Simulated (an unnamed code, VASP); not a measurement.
## LiSe4: VASP beside the unnamed code

```
Li Se
1.0
     5.15504   -2.31352    0.07648
     5.15504    2.31352    0.07648
     0.04903    0.00000    5.48481
Li Se
1 4
Direct
  0.61789 0.38211 0.50000
  0.16205 0.11728 0.29559
  0.34758 0.92198 0.70365
  0.07802 0.65242 0.29635
  0.88272 0.83795 0.70441
```

Alike in both runs: functional PBE; k mesh 4 × 4 × 6; occupations gaussian, width 0.1 eV; no spin polarisation.

The unnamed code relaxed the structure, and its values are those at the end. VASP's run is a single point on that final structure, the one shown.

|  | VASP | unnamed code |
| --- | --- | --- |
| version | VASP 6.6.1 | unnamed code |
| potentials or method | VASP PAW PBE potentials, release 64 (Li_sv, Se) | scalar-relativistic, plane waves, PAW |
| plane-wave cutoff (eV) | 520 | 420 |
| valence electrons in the cell | 27 | 67 |

|  | VASP | unnamed code | unnamed code less VASP |
| --- | --- | --- | --- |
| gap on the k mesh at the Fermi level (eV) | none | none | - |
| rms of the force components (eV/Å) | 0.017 | 0.013 | -0.0044 |

A gap of «none» marks a metal or a gap that the smearing closes. With one functional, cell and mesh, what is left measures potentials, basis and numerics. VASP's potentials hold 27 valence electrons a cell and the unnamed code's 67, so a difference there can come from the potentials and not from the codes.

The k mesh is coarse, so the values compare programs but aren't converged. Noted on VASP's run: the cutoff is under 1.25 times that of the potentials, so the pressure is a little rough.

Time and hardware:

|  | VASP | unnamed code |
| --- | --- | --- |
| wall time | not given | 8.0 min |
| run on | 1 core | 1 thread |
| processor | virtual AMD Turin | Arm Neoverse V1 |
| launch command | `mpirun -np 1 vasp_std > vasp.out` | `dft run input.yaml --threads 1 --pin off --max-ram 2560MiB --backend cpu --events-out ev --progress --plain --runs-dir out` |

Each time is that of a single run on a host shared with other jobs, which can slow it. The unnamed code's time covers its whole relaxation, of 26 steps. The unnamed code was a development build.
